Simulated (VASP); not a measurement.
# Hf4Si3O16 (a cell with a defect) in VASP: single point with PBE

Aim: the single point of Hf4Si3O16 (a cell with a defect) with PBE.

All numbers are computed with VASP 6.6.1; they aren't measurements. Logs are shortened: lines on timing, memory, paths and dates and some standing lists are left out, and cuts for length are marked.

**1. The cell of the first run**

The cell holds a defect, 23 atoms: a = 6.647 Å, b = 6.647 Å, c = 6.015 Å, α = 90.00°, β = 90.00°, γ = 90.00°.

**2. Single point, PBE, collinear spin**

File INCAR:

```
PREC = Accurate
ENCUT = 520
EDIFF = 1E-6
ISMEAR = -1
SIGMA = 0.01
LREAL = F
LASPH = T
NELM = 200
ALGO = Normal
ISIF = 2
LWAVE = F
LCHARG = T
ISPIN = 2
MAGMOM = 0.01 0 0 0 0 0 0 0 0.03 0.14 0 0.01 0.02 0.01 0.02 0.01 0 0.37 0 0.37 0 0 0
LORBIT = 11
NUPDOWN = 1.0
LMAXMIX = 4
GGA = PE
LELF = T
LVHAR = T
NBANDS = 95
NELECT = 151.0
GGA_COMPAT = F
```

File KPOINTS:

```
regular mesh
0
Gamma
  1 1 1
```

File POSCAR:

```
Hf4Si3O16
1.0
    6.6465279200      0.0000000000      0.0000000000
    0.0000000000      6.6465279200      0.0000000000
    0.0000000000      0.0000000000      6.0147349600
Hf Si O
4 3 16
Direct
    0.0004226267      0.0004032180      0.0000081467
    0.5008767044      0.5000501074      0.5001976014
    0.0007897356      0.5004093927      0.2762593882
    0.5003436441      0.0000886177      0.7234180773
    0.0008071884      0.5004426431      0.7693494445
    0.5004006663      0.0001784390      0.2305064162
    0.0004381235      0.0003078299      0.4999458862
    0.0009698297      0.8155185783      0.3300852013
    0.5102768003      0.2941472636      0.7898821863
    0.1838686326      0.4928647016      0.5968773394
    0.6955843796      0.0003155031      0.0717009150
    0.3056103915      0.0003355135      0.0710919106
    0.8177143112      0.5084587082      0.5969721066
    0.0001838554      0.1852130939      0.3302511271
    0.4917140256      0.7063567710      0.7902411381
    0.2945444634      0.5068938310      0.2097365900
    0.8156032842     -0.0023380628      0.6696477944
    0.0023194065      0.6951525752      0.9288893089
    0.4941793730      0.1832099428      0.4030706284
   -0.0008303584      0.3053634957      0.9283024168
    0.5060920590      0.8169846069      0.4028842528
    0.1852227230      0.0026637968      0.6697334175
    0.7065887718      0.4927107867      0.2101816636
```

Potentials or basis: VASP PAW PBE potentials, release 64 (Hf_pv, Si, O).

Launch:

```bash
> cat potpaw_PBE.64/Hf_pv/POTCAR potpaw_PBE.64/Si/POTCAR potpaw_PBE.64/O/POTCAR > POTCAR
> mpirun -np 1 vasp_gam > vasp.out
```

OUTCAR:

```text
PREC = Accurate
   ENCUT = 520
   EDIFF = 1E-6
   ISMEAR = -1
   LREAL = F
   LASPH = T
   NELM = 200
   ISIF = 2
   ISPIN = 2
   LORBIT = 11
   NUPDOWN = 1.0
   GGA = PE
   NELECT = 151.0

 ion  position               nearest neighbor table
   1  0.000  0.000  0.000-  11 2.07  20 2.07  12 2.07  18 2.07   8 2.33  14 2.34  22 2.34  17 2.34
                             7 3.01   7 3.01   3 3.72   3 3.72   4 3.72   4 3.72
   2  0.501  0.500  0.500-  13 2.19  19 2.19  10 2.19  21 2.19   9 2.22  23 2.22  15 2.22  16 2.22
                             4 3.58   4 3.58   3 3.59   3 3.59
   3  0.001  0.500  0.276-  16 1.99  23 2.00   8 2.12  14 2.12  10 2.28  13 2.28  18 2.46  20 2.46
                             5 2.97   5 3.05   2 3.59   2 3.59   1 3.72   1 3.72
   4  0.500  0.000  0.723-  15 1.99   9 2.00  22 2.12  17 2.12  19 2.28  21 2.28  12 2.46  11 2.46
                             6 2.96   6 3.05   2 3.58   2 3.58   1 3.72   1 3.72
   5  0.001  0.500  0.769-  13 1.60  10 1.60  20 1.61  18 1.61   3 2.97   3 3.05
   6  0.500  0.000  0.231-  19 1.60  21 1.60  11 1.61  12 1.61   4 2.96   4 3.05
   7  0.000  0.000  0.500-  17 1.60  22 1.60  14 1.60   8 1.60   1 3.01   1 3.01
   8  0.001  0.816  0.330-   7 1.60   3 2.12   1 2.33
   9  0.510  0.294  0.790-   4 2.00   2 2.22
  10  0.184  0.493  0.597-   5 1.60   2 2.19   3 2.28
  11  0.696  0.000  0.072-   6 1.61   1 2.07   4 2.46
  12  0.306  0.000  0.071-   6 1.61   1 2.07   4 2.46
  13  0.818  0.508  0.597-   5 1.60   2 2.19   3 2.28
  14  0.000  0.185  0.330-   7 1.60   3 2.12   1 2.34
  15  0.492  0.706  0.790-   4 1.99   2 2.22
  16  0.295  0.507  0.210-   3 1.99   2 2.22
  17  0.816  0.998  0.670-   7 1.60   4 2.12   1 2.34
  18  0.002  0.695  0.929-   5 1.61   1 2.07   3 2.46
  19  0.494  0.183  0.403-   6 1.60   2 2.19   4 2.28
  20  0.999  0.305  0.928-   5 1.61   1 2.07   3 2.46
  21  0.506  0.817  0.403-   6 1.60   2 2.19   4 2.28
  22  0.185  0.003  0.670-   7 1.60   4 2.12   1 2.34
  23  0.707  0.493  0.210-   3 2.00   2 2.22

  LATTYP: Found a simple tetragonal cell.
 ALAT       =     6.6465279200
 C/A-ratio  =     0.9049439094

  Lattice vectors:

 A1 = (   6.6465279200,   0.0000000000,   0.0000000000)
 A2 = (   0.0000000000,   6.6465279200,   0.0000000000)
 A3 = (   0.0000000000,   0.0000000000,   6.0147349600)

Analysis of symmetry for initial positions (statically):
=====================================================================
 Subroutine PRICEL returns:
 Original cell was already a primitive cell.

 Routine SETGRP: Setting up the symmetry group for a
 simple tetragonal supercell.

 Subroutine GETGRP returns: Found  1 space group operations
 (whereof  1 operations were pure point group operations)
 out of a pool of 16 trial point group operations.

The static configuration has the point symmetry C_1 .

Analysis of symmetry for dynamics (positions and initial velocities):
=====================================================================
 Subroutine PRICEL returns:
 Original cell was already a primitive cell.

 Routine SETGRP: Setting up the symmetry group for a
 simple tetragonal supercell.

 Subroutine GETGRP returns: Found  1 space group operations
 (whereof  1 operations were pure point group operations)
 out of a pool of 16 trial point group operations.

The dynamic configuration has the point symmetry C_1 .

Analysis of structural, dynamic, and magnetic symmetry:
=====================================================================
 Subroutine PRICEL returns:
 Original cell was already a primitive cell.

 Routine SETGRP: Setting up the symmetry group for a
 simple tetragonal supercell.

 Subroutine GETGRP returns: Found  1 space group operations
 (whereof  1 operations were pure point group operations)
 out of a pool of 16 trial point group operations.

The overall configuration has the point symmetry C_1 .

 Subroutine INISYM returns: Found  1 space group operations
 (whereof  1 operations are pure point group operations),
 and found     1 'primitive' translations

----------------------------------------------------------------------------------------

[... 93 lines left out ...]
   number of dos      NEDOS =    301   number of ions     NIONS =     23
   total plane-waves  NPLWV = 120000
   dimension x,y,z NGX =    50 NGY =   50 NGZ =   48
   dimension x,y,z NGXF=   100 NGYF=  100 NGZF=   96
   ions per type =               4   3  16
   NGX,Y,Z   is equivalent  to a cutoff of  12.51, 12.51, 13.27 a.u.
   NGXF,Y,Z  is equivalent  to a cutoff of  25.01, 25.01, 26.53 a.u.
 SYSTEM =  unknown system
   PREC   = accura    normal or accurate (medium, high low for compatibility)
   ISTART =      0    job   : 0-new  1-cont  2-samecut
   ICHARG =      2    charge: 1-file 2-atom 10-const
   ISPIN  =      2    spin polarized calculation?
   LNONCOLLINEAR =      F non collinear calculations
   LSORBIT =      F    spin-orbit coupling
   LASPH  =      T    aspherical Exc in radial PAW
   ENCUT  =  520.0 eV  38.22 Ry    6.18 a.u.  12.36 12.36 11.18*2*pi/ulx,y,z
   NELM   =    200;   NELMIN=  2; NELMDL= -5     # of ELM steps
   EDIFF  = 0.1E-05   stopping-criterion for ELM
   LREAL  =      F    real-space projection
   EDIFFG = 0.1E-04   stopping-criterion for IOM
   NSW    =      0    number of steps for IOM
   IBRION =     -1    ionic relax: 0-MD 1-quasi-New 2-CG
   NFREE  =      0    steps in history (QN), initial steepest desc. (CG)
   ISIF   =      2    stress and relaxation
   ISYM   =      2    0-nonsym 1-usesym 2-fastsym
   POTIM  = 0.5000    time-step for ionic-motion
   TEBEG  =    0.0;   TEEND  =   0.0 temperature during run
   PSTRESS=    0.0 pullay stress
   NELECT =     151.0000    total number of electrons
   NUPDOWN=       1.0000    fix difference up-down
   EMIN   =  10.00;   EMAX   =-10.00  energy-range for DOS
   EFERMI =   0.00;   METHOD = LEGACY
   ISMEAR =    -1;   SIGMA  =   0.01  broadening in eV -4-tet -1-fermi 0-gaus
   EFERMI_NEDOS =   21; number of points for ismear=-14 and -15
   IALGO  =     38    algorithm
   IMIX   =      4    mixing-type and parameters
     AMIX     =   0.40;   BMIX     =  1.00
     AMIX_MAG =   1.60;   BMIX_MAG =  1.00
  volume/ion in A,a.u.               =      11.55        77.96
  Fermi-wavevector in a.u.,A,eV,Ry     =   1.356017  2.562500 25.018145  1.838782
  Thomas-Fermi vector in A             =   2.483056
   LORBIT       =     11    0 simple, 1 ext, 2 COOP (PROOUT), +10 PAW based schemes
   GGA     = PE    functional components
   LHFCALC =     F    Hartree Fock is set to
   AEXX    =    0.0000 exact exchange contribution
   IVDW    =     0    specifies the selected vdW correction
   LEPSILON=     F    determine dielectric tensor
   LRPA    =     F    only Hartree local field effects (RPA)
 spin polarized calculation
  energy-cutoff  :      520.00
  volume of cell :      265.71
 maximum number of plane-waves:      3592
 NGX is ok and might be reduce to    50
   NGX = 25   NGY = 25   NGZ = 23

 number of electron     151.0000009 magnetization       1.0000002

 Free energy of the ion-electron system (eV)
  ---------------------------------------------------
  ext. energy  EPLUGINS =         0.00000000
  ---------------------------------------------------
  free energy    TOTEN  =      -185.55101196 eV

  energy without entropy =     -185.54957260  energy(sigma->0) =     -185.55029228

 E-fermi :   4.0452     XC(G=0): -10.7850

 val. band max:        4.0023305760   @ k =   0.0000   0.0000   0.0000
 cond. band min:       4.0880062116   @ k =   0.0000   0.0000   0.0000
 fundamental gap:      0.0856756356
 Fermi energy:         3.6655625591

 spin component 1

 k-point     1 :       0.0000    0.0000    0.0000
  band No.  band energies     occupation
      1     -28.0740      1.00000
      2     -28.0464      1.00000
      3     -28.0410      1.00000
      4     -26.9244      1.00000
      5     -26.9176      1.00000
      6     -26.9134      1.00000
[... 79 lines left out ...]
     86       9.0154      0.00000
     87       9.1822      0.00000
 Fermi energy:         4.0451683938

 spin component 2

 k-point     1 :       0.0000    0.0000    0.0000
  band No.  band energies     occupation
      1     -28.0742      1.00000
      2     -28.0465      1.00000
      3     -28.0411      1.00000
      4     -26.9279      1.00000
      5     -26.9208      1.00000
      6     -26.9167      1.00000
[... 79 lines left out ...]
     86       9.0534      0.00000
     87       9.2049      0.00000
 [bands above 87 left out]

------------------------ aborting loop because EDIFF is reached ----------------------------------------

  FORCE on cell =-STRESS in cart. coord.  units (eV):
  Direction    XX          YY          ZZ          XY          YZ          ZX
  --------------------------------------------------------------------------------------
  -------------------------------------------------------------------------------------
  Total       27.5548037     27.5282358     42.6713113     -0.4284998      0.0372619      0.0436299
  in kB      166.1505345    165.9903345    257.3003697     -2.5837768      0.2246828      0.2630807
  external PRESSURE =     196.4804129 kB  Pullay stress =       0.0000000 kB

 VOLUME and BASIS-vectors are now :
 -----------------------------------------------------------------------------
  energy-cutoff  :      520.00
  volume of cell :      265.71
      direct lattice vectors                 reciprocal lattice vectors
     6.646527920  0.000000000  0.000000000     0.150454495  0.000000000  0.000000000
     0.000000000  6.646527920  0.000000000     0.000000000  0.150454495  0.000000000
     0.000000000  0.000000000  6.014734960     0.000000000  0.000000000  0.166258365

 POSITION                                       TOTAL-FORCE (eV/Angst)
 -----------------------------------------------------------------------------------
      0.00281      0.00268      0.00005         0.001226     -0.000039     -0.007117
      3.32909      3.32360      3.00856        -0.000665     -0.000997      0.009283
      0.00525      3.32599      1.66163         0.000089      0.000251      0.063926
      3.32555      0.00059      4.35117         0.000350      0.000966     -0.054012
      0.00537      3.32621      4.62743         0.000096     -0.000173      0.033384
      3.32593      0.00119      1.38644        -0.000203      0.001481     -0.034569
[... 15 lines left out ...]
      1.23109      0.01770      4.02827         0.145761     -0.002271      0.107050
      4.69636      3.27482      1.26419         0.054384      0.000563      0.086656
 -----------------------------------------------------------------------------------
    total drift:                                0.000711     -0.000087     -0.000395

  FREE ENERGIE OF THE ION-ELECTRON SYSTEM (eV)
  ---------------------------------------------------
  free  energy   TOTEN  =      -185.5510119564 eV

  energy  without entropy=     -185.5495726022  energy(sigma->0) =     -185.55029228

 total charge

# of ion       s       p       d       tot
------------------------------------------
    1        0.279   6.661   1.440   8.380
    2        0.277   6.611   1.345   8.232
    3        0.298   6.680   1.569   8.547
    4        0.298   6.680   1.569   8.547
    5        0.673   1.086   0.000   1.759
    6        0.673   1.086   0.000   1.759
[... 15 lines left out ...]
   22        1.551   3.676   0.000   5.227
   23        1.569   3.456   0.000   5.025
--------------------------------------------------
tot         28.069  87.712   5.923 121.704

 magnetization (x)

# of ion       s       p       d       tot
------------------------------------------
    1       -0.000   0.000  -0.000  -0.000
    2       -0.002  -0.004  -0.014  -0.020
    3       -0.002   0.046  -0.018   0.026
    4       -0.002   0.045  -0.017   0.026
    5       -0.000   0.001   0.000   0.001
    6       -0.000   0.001   0.000   0.001
[... 15 lines left out ...]
   22       -0.000  -0.000   0.000  -0.000
   23        0.004   0.212   0.000   0.216
--------------------------------------------------
tot          0.013   0.941  -0.050   0.905
```

Run time: 3.3 min. Hardware: 1 thread of Intel Xeon 8481C, shared host; peak memory 0.42 GiB.

Results:

* Free energy: -185.5510 eV
* Largest force: 0.185 eV/Å
* Net moment: 1.00 μB per cell
* Site moments: Hf -0.00, -0.02, +0.03 (each value once); Si +0.00; O -0.00, +0.21, +0.00, +0.22 (each value once) μB
* Valence electrons inside the program's atomic spheres: Hf 8.38, 8.23, 8.55 (each value once); Si 1.76, 1.79 (each value once); O 5.23, 5.03, 5.21 (each value once)

Forces on the atoms (eV/Å):
```
Hf   0.001  0.000 -0.007
Hf  -0.001 -0.001  0.009
Hf   0.000  0.000  0.064
Hf   0.000  0.001 -0.054
Si   0.000  0.000  0.033
Si   0.000  0.001 -0.035
Si   0.001  0.000 -0.004
O    0.004 -0.136 -0.101
O   -0.013 -0.056 -0.097
O    0.121  0.003 -0.134
O    0.154  0.000 -0.088
O   -0.156 -0.002 -0.088
O   -0.123 -0.004 -0.139
O   -0.001  0.137 -0.100
O    0.013  0.058 -0.098
O   -0.050  0.002  0.087
O   -0.146  0.002  0.107
O   -0.002  0.159  0.087
O    0.010  0.123  0.134
O   -0.006 -0.161  0.090
O   -0.007 -0.125  0.136
O    0.146 -0.002  0.107
O    0.054  0.001  0.087
```

Caveat: the k points lie up to 1.04 Å⁻¹ apart, too coarse for converged energies, forces and pressures; the cell carries a net charge on a neutralising background, which shifts energy and pressure; the cell is charged against a uniform background, so pressure and absolute levels hang on convention; spin-orbit coupling is left out, which moves the levels of the heavy elements; the total moment is fixed, so each spin has its own Fermi level and the state may be an excited one.
